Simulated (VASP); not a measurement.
# SiO2 (P3_121) in VASP: a series of runs, part 2 of 2

VASP 6.6.1.

## Step 3: Single point, PBE (13.77 Å³/atom)

This run uses another cell than the first one, of 13.77 Å³/atom.

File INCAR:

```
SYSTEM = SiO2
PREC = Accurate ; ENCUT = 600
EDIFF = 1E-6 ; ISMEAR = 0
SIGMA = 0.02 ; LREAL = .FALSE.
LASPH = .TRUE. ; NELM = 120
ALGO = Normal ; ISIF = 2
LWAVE = .FALSE. ; LCHARG = .TRUE.
GGA = PE ; LELF = .TRUE.
LVHAR = .TRUE. ; NBANDS = 34
GGA_COMPAT = .FALSE.
```

File KPOINTS:

```
regular mesh
0
G
  9 9 6
  0 0 0
```

File POSCAR:

```
SiO2
1.0
    5.0757928143      0.0000000000      0.0000000000
   -2.5378964071      4.3957655215      0.0000000000
    0.0000000000      0.0000000000      5.5561980983
Si O
3 6
Direct
    0.5162541393      0.0000000000      0.3333333333
    0.0000000000      0.5162541393      0.6666666667
    0.4837458607      0.4837458607      0.0000000000
    0.1743223872      0.4164173528      0.8607529639
    0.5835826472      0.7579050344      0.1940862973
    0.2420949656      0.8256776128      0.5274196306
    0.4164173528      0.1743223872      0.1392470361
    0.7579050344      0.5835826472      0.8059137027
    0.8256776128      0.2420949656      0.4725803694
```

Potentials or basis: VASP PAW PBE potentials, release 64 (Si, O).

On the command line:

```sh
$ cat potpaw_PBE.64/Si/POTCAR potpaw_PBE.64/O/POTCAR > POTCAR
$ mpirun -np 1 vasp_std > vasp.out
```

OUTCAR:

```text
SYSTEM = SiO2
   PREC = Accurate
   ENCUT = 600
   EDIFF = 1E-6
   ISMEAR = 0
   LREAL = .FALSE.
   LASPH = .TRUE.
   NELM = 120
   ISIF = 2
   GGA = PE

 ion  position               nearest neighbor table
   1  0.516  0.000  0.333-   5 1.63   9 1.63   7 1.63   6 1.63   3 3.15   3 3.15   2 3.15   2 3.15

   2  0.000  0.516  0.667-   8 1.63   6 1.63   4 1.63   9 1.63   3 3.15   3 3.15   1 3.15   1 3.15

   3  0.484  0.484  0.000-   7 1.63   4 1.63   5 1.63   8 1.63   1 3.15   1 3.15   2 3.15   2 3.15

   4  0.174  0.416  0.861-   3 1.63   2 1.63
   5  0.584  0.758  0.194-   1 1.63   3 1.63
   6  0.242  0.826  0.527-   2 1.63   1 1.63
   7  0.416  0.174  0.139-   3 1.63   1 1.63
   8  0.758  0.584  0.806-   2 1.63   3 1.63
   9  0.826  0.242  0.473-   1 1.63   2 1.63

  LATTYP: Found a hexagonal cell.
 ALAT       =     5.0757928143
 C/A-ratio  =     1.0946463541

  Lattice vectors:

 A1 = (   5.0757928143,   0.0000000000,   0.0000000000)
 A2 = (  -2.5378964071,   4.3957655215,   0.0000000000)
 A3 = (   0.0000000000,   0.0000000000,   5.5561980983)

Analysis of symmetry for initial positions (statically):
=====================================================================
 Subroutine PRICEL returns:
 Original cell was already a primitive cell.

 Routine SETGRP: Setting up the symmetry group for a
 hexagonal supercell.

 Subroutine GETGRP returns: Found  6 space group operations
 (whereof  2 operations were pure point group operations)
 out of a pool of 24 trial point group operations.

The static configuration has the point symmetry C_2 .
 The point group associated with its full space group is D_3 .

Analysis of symmetry for dynamics (positions and initial velocities):
=====================================================================
 Subroutine PRICEL returns:
 Original cell was already a primitive cell.

 Routine SETGRP: Setting up the symmetry group for a
 hexagonal supercell.

 Subroutine GETGRP returns: Found  6 space group operations
 (whereof  2 operations were pure point group operations)
 out of a pool of 24 trial point group operations.

The dynamic configuration has the point symmetry C_2 .
 The point group associated with its full space group is D_3 .

 Subroutine INISYM returns: Found  6 space group operations
 (whereof  2 operations are pure point group operations),
 and found     1 'primitive' translations

----------------------------------------------------------------------------------------

                                     Primitive cell

  volume of cell :     123.9699

  direct lattice vectors                    reciprocal lattice vectors
     5.075792814  0.000000000  0.000000000     0.197013558  0.113745831  0.000000000
    -2.537896407  4.395765522  0.000000000     0.000000000  0.227491661  0.000000000
     0.000000000  0.000000000  5.556198098     0.000000000  0.000000000  0.179979184

  length of vectors
     5.075792814  5.075792814  5.556198098     0.227491661  0.227491661  0.179979184

  position of ions in fractional coordinates (direct lattice)
     0.516254139  0.000000000  0.333333333
     1.000000000  0.516254139  0.666666667
[... 53 lines left out ...]
  0.111111  0.111111  0.000000      6.000000
[... 16 lines left out ...]
  0.222222  0.111111  0.166667     12.000000
 -0.111111  0.333333  0.166667     12.000000
 [... further k-points ...]
   k-points           NKPTS =     62   k-points in BZ     NKDIM =     62   number of bands    NBANDS=     34
   number of dos      NEDOS =    301   number of ions     NIONS =      9
   total plane-waves  NPLWV =  84672
   dimension x,y,z NGX =    42 NGY =   42 NGZ =   48
   dimension x,y,z NGXF=    84 NGYF=   84 NGZF=   96
   ions per type =               3   6
   NGX,Y,Z   is equivalent  to a cutoff of  13.76, 13.76, 14.36 a.u.
   NGXF,Y,Z  is equivalent  to a cutoff of  27.51, 27.51, 28.72 a.u.
 SYSTEM =  SiO2
   PREC   = accura    normal or accurate (medium, high low for compatibility)
   ISTART =      0    job   : 0-new  1-cont  2-samecut
   ICHARG =      2    charge: 1-file 2-atom 10-const
   ISPIN  =      1    spin polarized calculation?
   LNONCOLLINEAR =      F non collinear calculations
   LSORBIT =      F    spin-orbit coupling
   LASPH  =      T    aspherical Exc in radial PAW
   ENCUT  =  600.0 eV  44.10 Ry    6.64 a.u.  10.14 10.14 11.10*2*pi/ulx,y,z
   NELM   =    120;   NELMIN=  2; NELMDL= -5     # of ELM steps
   EDIFF  = 0.1E-05   stopping-criterion for ELM
   LREAL  =      F    real-space projection
   EDIFFG = 0.1E-04   stopping-criterion for IOM
   NSW    =      0    number of steps for IOM
   IBRION =     -1    ionic relax: 0-MD 1-quasi-New 2-CG
   NFREE  =      0    steps in history (QN), initial steepest desc. (CG)
   ISIF   =      2    stress and relaxation
   ISYM   =      2    0-nonsym 1-usesym 2-fastsym
   POTIM  = 0.5000    time-step for ionic-motion
   TEBEG  =    0.0;   TEEND  =   0.0 temperature during run
   PSTRESS=    0.0 pullay stress
   NELECT =      48.0000    total number of electrons
   NUPDOWN=      -1.0000    fix difference up-down
   EMIN   =  10.00;   EMAX   =-10.00  energy-range for DOS
   EFERMI =   0.00;   METHOD = LEGACY
   ISMEAR =     0;   SIGMA  =   0.02  broadening in eV -4-tet -1-fermi 0-gaus
   EFERMI_NEDOS =   21; number of points for ismear=-14 and -15
   IALGO  =     38    algorithm
   IMIX   =      4    mixing-type and parameters
     AMIX     =   0.40;   BMIX     =  1.00
     AMIX_MAG =   1.60;   BMIX_MAG =  1.00
  volume/ion in A,a.u.               =      13.77        92.95
  Fermi-wavevector in a.u.,A,eV,Ry     =   1.193209  2.254838 19.371265  1.423748
  Thomas-Fermi vector in A             =   2.329229
   LORBIT       =      0    0 simple, 1 ext, 2 COOP (PROOUT), +10 PAW based schemes
   GGA     = PE    functional components
   LHFCALC =     F    Hartree Fock is set to
   AEXX    =    0.0000 exact exchange contribution
   IVDW    =     0    specifies the selected vdW correction
   LEPSILON=     F    determine dielectric tensor
   LRPA    =     F    only Hartree local field effects (RPA)
 non-spin polarized calculation
 Gauss-broadening in eV      SIGMA  =   0.02
  energy-cutoff  :      600.00
  volume of cell :      123.97
 maximum number of plane-waves:      4194
 NGX is ok and might be reduce to    42
   NGX = 21   NGY = 21   NGZ = 23

 number of electron      47.9999999 magnetization

 Free energy of the ion-electron system (eV)
  ---------------------------------------------------
  ext. energy  EPLUGINS =         0.00000000
  ---------------------------------------------------
  free energy    TOTEN  =       -71.16588666 eV

  energy without entropy =      -71.16588666  energy(sigma->0) =      -71.16588666

 E-fermi :   0.5179     XC(G=0):  -8.7237

 val. band max:        0.4191696218   @ k =   0.4444   0.1111   0.0000
 cond. band min:       6.0172707192   @ k =   0.0000   0.0000   0.0000
 fundamental gap:      5.5981010973
 Fermi energy:         0.5178905816

 k-point     1 :       0.0000    0.0000    0.0000
  band No.  band energies     occupation
      1     -18.8030      2.00000
      2     -17.3882      2.00000
      3     -17.3882      2.00000
      4     -16.8133      2.00000
      5     -16.7635      2.00000
      6     -16.7635      2.00000
[... 877 lines left out ...]
     33      12.3900      0.00000
     34      12.8327      0.00000

 [... further k-points ...]

------------------------ aborting loop because EDIFF is reached ----------------------------------------

  FORCE on cell =-STRESS in cart. coord.  units (eV):
  Direction    XX          YY          ZZ          XY          YZ          ZX
  --------------------------------------------------------------------------------------
  -------------------------------------------------------------------------------------
  Total       -0.8210583     -0.8210583     -0.7858552     -0.0000000     -0.0000000     -0.0000000
  in kB      -10.6112960    -10.6112960    -10.1563343     -0.0000000     -0.0000000     -0.0000000
  external PRESSURE =     -10.4596421 kB  Pullay stress =       0.0000000 kB

 VOLUME and BASIS-vectors are now :
 -----------------------------------------------------------------------------
  energy-cutoff  :      600.00
  volume of cell :      123.97
      direct lattice vectors                 reciprocal lattice vectors
     5.075792814  0.000000000  0.000000000     0.197013558  0.113745831  0.000000000
    -2.537896407  4.395765522  0.000000000     0.000000000  0.227491661  0.000000000
     0.000000000  0.000000000  5.556198098     0.000000000  0.000000000  0.179979184

 POSITION                                       TOTAL-FORCE (eV/Angst)
 -----------------------------------------------------------------------------------
      2.62040      0.00000      1.85207         0.007684      0.000000      0.000000
     -1.31020      2.26933      3.70413        -0.003842      0.006655      0.000000
      1.22770      2.12643      0.00000        -0.003842     -0.006655      0.000000
     -0.17200      1.83047      4.78251         0.001053      0.012387     -0.003931
      1.03866      3.33157      1.07838        -0.011254     -0.005281     -0.003931
     -0.86666      3.62949      2.93045         0.010201     -0.007106     -0.003931
      1.67124      0.76628      0.77368         0.010201      0.007106      0.003931
      2.36590      2.56529      4.47782         0.001053     -0.012387      0.003931
      3.57656      1.06419      2.62575        -0.011254      0.005281      0.003931
 -----------------------------------------------------------------------------------
    total drift:                                0.000000     -0.000000     -0.000000

  FREE ENERGIE OF THE ION-ELECTRON SYSTEM (eV)
  ---------------------------------------------------
  free  energy   TOTEN  =       -71.1658866568 eV

  energy  without entropy=      -71.1658866568  energy(sigma->0) =      -71.16588666
```

Wall time 9.3 min (1 thread of Oxide Virtual Turin-like, shared host); peak memory 0.38 GiB.

Results:

```
Free energy            : -71.1659 eV
Pressure               : -1.0 GPa
Largest force          : 0.013 eV/Å
Band gap on the k mesh : 5.60 eV (least direct gap 5.93 eV)
```

Forces in eV/Å, atoms in the order of the input:
```
Si   0.008  0.000  0.000
Si  -0.004  0.007  0.000
Si  -0.004 -0.007  0.000
O    0.001  0.012 -0.004
O   -0.011 -0.005 -0.004
O    0.010 -0.007 -0.004
O    0.010  0.007  0.004
O    0.001 -0.012  0.004
O   -0.011  0.005  0.004
```

A k mesh can miss the band edges.
